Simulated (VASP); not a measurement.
# Si3N4 (P6_3/m) in VASP: a series of runs

Si3N4 is run at these levels: PBE; tasks: relaxation of the atoms, single point.

All numbers are computed with VASP 6.6.1; they aren't measurements. Logs are shortened: lines on timing, memory, paths and dates and some standing lists are left out, and cuts for length are marked.

## 1. The cell of the first run

Symmetry: P6_3/m, No. 176, hexagonal system. Conventional cell: a = 7.617 Å, b = 7.617 Å, c = 2.913 Å, α = 90.00°, β = 90.00°, γ = 120.00°. Within 2.3 Å of Si (site symmetry m) lie 4 N at 1.72 to 1.75 Å. Within 2.3 Å of N (site symmetry -6) lie 3 Si at 1.75 Å. Within 2.3 Å of N (site symmetry m) lie 3 Si at 1.72 to 1.75 Å.

## 2. Relaxation of the atoms, PBE

File INCAR:

```
SYSTEM = Si3N4
PREC     = Accurate       ! precision mode
ENCUT    = 520            ! plane-wave cutoff, eV
EDIFF    = 1E-7           ! SCF threshold, eV
ISMEAR   = -1             ! smearing method
SIGMA    = 0.01           ! smearing width, eV
LREAL    = .FALSE.        ! projectors in reciprocal space
LASPH    = .TRUE.         ! aspherical terms in the spheres
NELM     = 100            ! most SCF steps
ALGO     = Normal         ! electronic algorithm
ISIF     = 2              ! what is computed and relaxed
LWAVE    = .FALSE.        ! write WAVECAR
LCHARG   = .FALSE.        ! write CHGCAR
GGA      = PE             ! functional
IBRION   = 2              ! ionic algorithm
NSW      = 80             ! ionic steps
EDIFFG   = -0.02          ! ionic threshold
```

File KPOINTS:

```
Automatic mesh
0
G
  4 4 9
  0 0 0
```

File POSCAR:

```
Si3N4
1.0
    7.6170000000      0.0000000000      0.0000000000
   -3.8085000000      6.5965155006      0.0000000000
    0.0000000000      0.0000000000      2.9134000000
Si N
6 8
Direct
    0.1784000000      0.7749000000      0.2500000000
    0.4035000000      0.1784000000      0.7500000000
    0.2251000000      0.4035000000      0.2500000000
    0.8216000000      0.2251000000      0.7500000000
    0.5965000000      0.8216000000      0.2500000000
    0.7749000000      0.5965000000      0.7500000000
    0.3333333333      0.6666666667      0.2500000000
    0.6666666667      0.3333333333      0.7500000000
    0.3359000000      0.0328000000      0.2500000000
    0.3031000000      0.3359000000      0.7500000000
    0.9672000000      0.3031000000      0.2500000000
    0.6641000000      0.9672000000      0.7500000000
    0.6969000000      0.6641000000      0.2500000000
    0.0328000000      0.6969000000      0.7500000000
```

Potentials or basis: VASP PAW PBE potentials, release 64 (Si, N).

Command:

```
> cat potpaw_PBE.64/Si/POTCAR potpaw_PBE.64/N/POTCAR > POTCAR
> mpirun -np 1 vasp_std > vasp.out
```

OUTCAR:

```text
SYSTEM = Si3N4
   PREC = Accurate
   ENCUT = 520
   EDIFF = 1E-7
   ISMEAR = -1
   LREAL = .FALSE.
   LASPH = .TRUE.
   NELM = 100
   ISIF = 2
   GGA = PE
   IBRION = 2
   NSW = 80
   EDIFFG = -0.02

 ion  position               nearest neighbor table
   1  0.178  0.775  0.250-   9 1.72   7 1.75  14 1.75  14 1.75   3 3.02   5 3.02   2 3.04   2 3.04
                             6 3.04   6 3.04
   2  0.404  0.178  0.750-  10 1.72   8 1.75   9 1.75   9 1.75   6 3.02   4 3.02   1 3.04   1 3.04
                             3 3.04   3 3.04
   3  0.225  0.404  0.250-  11 1.72   7 1.75  10 1.75  10 1.75   5 3.02   1 3.02   2 3.04   2 3.04
                             4 3.04   4 3.04
   4  0.822  0.225  0.750-  12 1.72   8 1.75  11 1.75  11 1.75   6 3.02   2 3.02   5 3.04   5 3.04
                             3 3.04   3 3.04
   5  0.596  0.822  0.250-  13 1.72   7 1.75  12 1.75  12 1.75   3 3.02   1 3.02   4 3.04   4 3.04
                             6 3.04   6 3.04
   6  0.775  0.596  0.750-  14 1.72   8 1.75  13 1.75  13 1.75   2 3.02   4 3.02   5 3.04   5 3.04
                             1 3.04   1 3.04
   7  0.333  0.667  0.250-   1 1.75   5 1.75   3 1.75
   8  0.667  0.333  0.750-   4 1.75   2 1.75   6 1.75
   9  0.336  0.033  0.250-   1 1.72   2 1.75   2 1.75
  10  0.303  0.336  0.750-   2 1.72   3 1.75   3 1.75
  11  0.967  0.303  0.250-   3 1.72   4 1.75   4 1.75
  12  0.664  0.967  0.750-   4 1.72   5 1.75   5 1.75
  13  0.697  0.664  0.250-   5 1.72   6 1.75   6 1.75
  14  0.033  0.697  0.750-   6 1.72   1 1.75   1 1.75

  LATTYP: Found a hexagonal cell.
 ALAT       =     7.6170000000
 C/A-ratio  =     0.3824865433

  Lattice vectors:

 A1 = (   7.6170000000,   0.0000000000,   0.0000000000)
 A2 = (  -3.8085000000,   6.5965155006,   0.0000000000)
 A3 = (   0.0000000000,   0.0000000000,   2.9134000000)

Analysis of symmetry for initial positions (statically):
=====================================================================
 Subroutine PRICEL returns:
 Original cell was already a primitive cell.

 Routine SETGRP: Setting up the symmetry group for a
 hexagonal supercell.

 Subroutine GETGRP returns: Found 12 space group operations
 (whereof  6 operations were pure point group operations)
 out of a pool of 24 trial point group operations.

The static configuration has the point symmetry S_6 .
 The point group associated with its full space group is C_6h.

Analysis of symmetry for dynamics (positions and initial velocities):
=====================================================================
 Subroutine PRICEL returns:
 Original cell was already a primitive cell.

 Routine SETGRP: Setting up the symmetry group for a
 hexagonal supercell.

 Subroutine GETGRP returns: Found 12 space group operations
 (whereof  6 operations were pure point group operations)
[... 115 lines left out ...]
   ICHARG =      2    charge: 1-file 2-atom 10-const
   ISPIN  =      1    spin polarized calculation?
   LNONCOLLINEAR =      F non collinear calculations
   LSORBIT =      F    spin-orbit coupling
   LASPH  =      T    aspherical Exc in radial PAW
   ENCUT  =  520.0 eV  38.22 Ry    6.18 a.u.  14.16 14.16  5.42*2*pi/ulx,y,z
   NELM   =    100;   NELMIN=  2; NELMDL= -5     # of ELM steps
   EDIFF  = 0.1E-06   stopping-criterion for ELM
   LREAL  =      F    real-space projection
   EDIFFG = -.2E-01   stopping-criterion for IOM
   NSW    =     80    number of steps for IOM
   IBRION =      2    ionic relax: 0-MD 1-quasi-New 2-CG
   NFREE  =      1    steps in history (QN), initial steepest desc. (CG)
   ISIF   =      2    stress and relaxation
   ISYM   =      2    0-nonsym 1-usesym 2-fastsym
   POTIM  = 0.5000    time-step for ionic-motion
   TEBEG  =    0.0;   TEEND  =   0.0 temperature during run
   PSTRESS=    0.0 pullay stress
   NELECT =      64.0000    total number of electrons
   NUPDOWN=      -1.0000    fix difference up-down
   EMIN   =  10.00;   EMAX   =-10.00  energy-range for DOS
   EFERMI =   0.00;   METHOD = LEGACY
   ISMEAR =    -1;   SIGMA  =   0.01  broadening in eV -4-tet -1-fermi 0-gaus
   EFERMI_NEDOS =   21; number of points for ismear=-14 and -15
   IALGO  =     38    algorithm
   IMIX   =      4    mixing-type and parameters
     AMIX     =   0.40;   BMIX     =  1.00
     AMIX_MAG =   1.60;   BMIX_MAG =  1.00
  volume/ion in A,a.u.               =      10.46        70.56
  Fermi-wavevector in a.u.,A,eV,Ry     =   1.242516  2.348014 21.005295  1.543846
  Thomas-Fermi vector in A             =   2.376867
   LORBIT       =      0    0 simple, 1 ext, 2 COOP (PROOUT), +10 PAW based schemes
   GGA     = PE    functional components
   LHFCALC =     F    Hartree Fock is set to
   AEXX    =    0.0000 exact exchange contribution
   IVDW    =     0    specifies the selected vdW correction
   LEPSILON=     F    determine dielectric tensor
   LRPA    =     F    only Hartree local field effects (RPA)
 conjugate gradient relaxation of ions
 non-spin polarized calculation
  energy-cutoff  :      520.00
  volume of cell :      146.39
 maximum number of plane-waves:      3971
 NGX is ok and might be reduce to    60

--------------------------------------- Ionic step        1  -------------------------------------------

 number of electron      63.9999993 magnetization

 Free energy of the ion-electron system (eV)
  ---------------------------------------------------
  ext. energy  EPLUGINS =         0.00000000
  ---------------------------------------------------
  free energy    TOTEN  =      -114.34313717 eV

  energy without entropy =     -114.34313717  energy(sigma->0) =     -114.34313717

------------------------ aborting loop because EDIFF is reached ----------------------------------------

  FORCE on cell =-STRESS in cart. coord.  units (eV):
  Direction    XX          YY          ZZ          XY          YZ          ZX
  --------------------------------------------------------------------------------------
  -------------------------------------------------------------------------------------
  Total        4.1211209      4.1211209      3.0864363      0.0000001      0.0000000      0.0000000
  in kB       45.1052693     45.1052693     33.7807461      0.0000008      0.0000000      0.0000000
  external PRESSURE =      41.3304282 kB  Pullay stress =       0.0000000 kB
[... 371 lines left out ...]
--------------------------------------- Ionic step        9  -------------------------------------------

 number of electron      63.9999993 magnetization

 Free energy of the ion-electron system (eV)
  ---------------------------------------------------
  ext. energy  EPLUGINS =         0.00000000
  ---------------------------------------------------
  free energy    TOTEN  =      -114.51621702 eV

  energy without entropy =     -114.51621702  energy(sigma->0) =     -114.51621702

 E-fermi :   6.9591     XC(G=0): -10.7833

 val. band max:        6.6897319655   @ k =   0.0000   0.0000   0.2222
 cond. band min:      11.0003256610   @ k =   0.0000   0.0000   0.0000
 fundamental gap:      4.3105936955
 Fermi energy:         6.9591257957

 k-point     1 :       0.0000    0.0000    0.0000
  band No.  band energies     occupation
      1     -11.4734      2.00000
      2     -10.0233      2.00000
      3     -10.0233      2.00000
      4      -9.3789      2.00000
      5      -9.2497      2.00000
      6      -9.2497      2.00000
[... 890 lines left out ...]
  FREE ENERGIE OF THE ION-ELECTRON SYSTEM (eV)
  ---------------------------------------------------
  free  energy   TOTEN  =      -114.5162170207 eV

  energy  without entropy=     -114.5162170207  energy(sigma->0) =     -114.51621702

 reached required accuracy - stopping structural energy minimisation
```

OSZICAR:

```text
N       E                     dE             d eps       ncg     rms          rms(c)
DAV:   1     0.322689080027E+03    0.32269E+03   -0.32230E+04  1600   0.148E+03
DAV:   2    -0.104815497179E+03   -0.42750E+03   -0.41049E+03  2080   0.306E+02
DAV:   3    -0.130622312128E+03   -0.25807E+02   -0.25634E+02  1920   0.829E+01
[... 93 lines left out ...]
DAV:   1    -0.114516188139E+03   -0.14850E-03   -0.20667E-02  1616   0.787E-01    0.343E-02
DAV:   2    -0.114516219640E+03   -0.31501E-04   -0.42344E-04  1968   0.107E-01    0.246E-02
DAV:   3    -0.114516216844E+03    0.27956E-05   -0.16482E-05  1904   0.239E-02    0.140E-02
DAV:   4    -0.114516216931E+03   -0.86168E-07   -0.83936E-06  1904   0.158E-02    0.291E-03
DAV:   5    -0.114516217013E+03   -0.82506E-07   -0.14711E-06  1896   0.675E-03    0.198E-03
DAV:   6    -0.114516217021E+03   -0.75861E-08   -0.13480E-07  1208   0.223E-03
   9 F= -.11451622E+03 E0= -.11451622E+03  d E =-.107130E-02
```

CONTCAR:

```text
Si3N4
   1.00000000000000
     7.6170000000000000    0.0000000000000000    0.0000000000000000
    -3.8085000000000000    6.5965155005999998    0.0000000000000000
     0.0000000000000000    0.0000000000000000    2.9134000000000002
  Si              N
     6     8
Direct
     0.1743046130733977    0.7682750470464618    0.2500000000000000
[... 17 lines left out ...]
  0.00000000E+00  0.00000000E+00  0.00000000E+00
  0.00000000E+00  0.00000000E+00  0.00000000E+00
  0.00000000E+00  0.00000000E+00  0.00000000E+00
  0.00000000E+00  0.00000000E+00  0.00000000E+00
  0.00000000E+00  0.00000000E+00  0.00000000E+00
  0.00000000E+00  0.00000000E+00  0.00000000E+00
  0.00000000E+00  0.00000000E+00  0.00000000E+00
  0.00000000E+00  0.00000000E+00  0.00000000E+00
  0.00000000E+00  0.00000000E+00  0.00000000E+00
  0.00000000E+00  0.00000000E+00  0.00000000E+00
  0.00000000E+00  0.00000000E+00  0.00000000E+00
```

It took 22 min on 1 thread of Intel Xeon 8481C, shared host; peak memory 0.32 GiB.

What came out:

```yaml
Free_energy: -114.5162 eV
Energy_gained_by_relaxing: 12.4 meV/atom
Ionic_steps: 9
Pressure_after_relaxing: 3.8 GPa
Largest_force_after_relaxing: 0.017 eV/Å
Band_gap_on_the_k_mesh: 4.31 eV (least direct gap 4.49 eV)
```

Forces in eV/Å, atoms in the order of the input:
```
Si   0.014 -0.004  0.000
Si   0.010  0.010  0.000
Si  -0.003  0.014  0.000
Si  -0.014  0.004  0.000
Si  -0.010 -0.010  0.000
Si   0.003 -0.014  0.000
N    0.000  0.000  0.000
N    0.000  0.000  0.000
N   -0.001 -0.017  0.000
N    0.014 -0.009  0.000
N    0.015  0.008  0.000
N    0.001  0.017  0.000
N   -0.014  0.009  0.000
N   -0.015 -0.008  0.000
```

The path:
```csv
step,energy change (eV),largest force (eV/Å),pressure (GPa)
1,0.0000,1.1744,4.13
2,0.0287,1.6063,4.67
3,-0.1307,0.3115,4.18
4,-0.1581,0.1565,4.10
5,-0.1673,0.0649,4.03
6,-0.1692,0.0570,3.98
7,-0.1720,0.0922,3.82
8,-0.1729,0.0335,3.79
9,-0.1731,0.0167,3.76
```

Final structure:
```
CELL_PARAMETERS angstrom
7.61700 0.00000 0.00000
-3.80850 6.59652 0.00000
0.00000 0.00000 2.91340
ATOMIC_POSITIONS crystal
Si 0.17430 0.76828 0.25000
Si 0.40603 0.17430 0.75000
Si 0.23172 0.40603 0.25000
Si 0.82570 0.23172 0.75000
Si 0.59397 0.82570 0.25000
Si 0.76828 0.59397 0.75000
N 0.33333 0.66667 0.25000
N 0.66667 0.33333 0.75000
N 0.32984 0.03032 0.25000
N 0.29952 0.32984 0.75000
N 0.96968 0.29952 0.25000
N 0.67016 0.96968 0.75000
N 0.70048 0.67016 0.25000
N 0.03032 0.70048 0.75000
```

A k mesh can miss the band edges.

## 3. Single point, PBE

File INCAR:

```
PREC = Accurate ; ENCUT = 600
EDIFF = 1E-6 ; ISMEAR = -1
SIGMA = 0.01 ; LREAL = F
LASPH = T ; NELM = 120
ALGO = Normal ; ISIF = 2
LWAVE = F ; LCHARG = F
GGA = PE ; NBANDS = 45
GGA_COMPAT = F
```

File KPOINTS:

```
regular mesh
0
Gamma
  4 4 9
```

File POSCAR:

```
Si3N4
1.0
    7.6170000000      0.0000000000      0.0000000000
   -3.8085000000      6.5965155006      0.0000000000
    0.0000000000      0.0000000000      2.9134000000
Si N
6 8
Direct
    0.1740481890      0.7679425795      0.2500000000
    0.4061056095      0.1740481890      0.7500000000
    0.2320574205      0.4061056095      0.2500000000
    0.8259518110      0.2320574205      0.7500000000
    0.5938943905      0.8259518110      0.2500000000
    0.7679425795      0.5938943905      0.7500000000
    0.3333333333      0.6666666667      0.2500000000
    0.6666666667      0.3333333333      0.7500000000
    0.3297880509      0.0299998860      0.2500000000
    0.2997881649      0.3297880509      0.7500000000
    0.9700001140      0.2997881649      0.2500000000
    0.6702119491      0.9700001140      0.7500000000
    0.7002118351      0.6702119491      0.2500000000
    0.0299998860      0.7002118351      0.7500000000
```

Potentials or basis: VASP PAW PBE potentials, release 64 (Si, N).

Command:

```
> cat potpaw_PBE.64/Si/POTCAR potpaw_PBE.64/N/POTCAR > POTCAR
> mpirun -np 1 vasp_std > vasp.out
```

Wall time 5.5 min (1 thread of Oxide Virtual Turin-like, shared host); peak memory 0.32 GiB.

It converged, with:

```yaml
Free_energy: -114.5273 eV
Pressure: 3.6 GPa
Largest_force: 0.004 eV/Å
Band_gap_on_the_k_mesh: 4.31 eV (least direct gap 4.49 eV)
```

Forces on the atoms (eV/Å):
```
Si   0.002  0.003  0.000
Si  -0.002  0.003  0.000
Si  -0.004  0.000  0.000
Si  -0.002 -0.003  0.000
Si   0.002 -0.003  0.000
Si   0.004  0.000  0.000
N    0.000  0.000  0.000
N    0.000  0.000  0.000
N   -0.002 -0.003  0.000
N    0.002 -0.003  0.000
N    0.004  0.000  0.000
N    0.002  0.003  0.000
N   -0.002  0.003  0.000
N   -0.004  0.000  0.000
```

Stress tensor (GPa, compression positive):
```
3.78 0.00 0.00
0.00 3.78 0.00
0.00 0.00 3.32
```

Levels at points of the mesh, in eV from the valence-band top:
```tsv
k point	band 29	band 30	band 31	band 32	band 33	band 34	band 35	band 36
(0.00, 0.00, 0.00)	-1.26	-0.44	-0.36	-0.18	4.31	4.74	4.88	4.88
(0.50, 0.00, 0.00)	-1.33	-0.75	-0.31	-0.24	4.62	4.70	4.86	5.27
```

Caveat: the cell stands under pressure.
